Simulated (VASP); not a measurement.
Input of a VASP 6.6.1 run:

INCAR

```
SYSTEM = Sr
  PREC = Accurate
  ENCUT = 520
  EDIFF = 1E-6
  ISMEAR = -1
  SIGMA = 0.05
  LREAL = .False.
  LASPH = .True.
  NELM = 60
  ALGO = Normal
  ISIF = 2
  LWAVE = .False.
  LCHARG = .False.
  GGA = PE
  NBANDS = 11
```

KPOINTS

```
Automatic mesh
0
Gamma
  13 13 13
  0 0 0
```

Contents of POSCAR:

```
Sr
1.0
    3.8495821353      0.0000000000      0.0000000000
    0.0000000000      3.8495821353      0.0000000000
    0.0000000000      0.0000000000      3.8495821353
Sr
1
Direct
    0.0000000000      0.0000000000      0.0000000000
```

Potentials or basis: VASP PAW PBE potentials, release 64 (Sr_sv).

The run is started by

```sh
$ cat potpaw_PBE.64/Sr_sv/POTCAR > POTCAR
$ mpirun -np 1 vasp_std > vasp.out
```

(1) What does it give for the pressure?

(2) Estimate the band gap on the k mesh.

## Answers

(1) 0.0 GPa.

(2) zero (band 5 reaches 1.81 eV, above the bottom of band 6 at 1.22 eV).

The PBE single point behind this took 17 s (wall time) on one MPI rank of Intel Xeon 6975P-C (Granite Rapids). The host was shared with other jobs, which can slow a run.
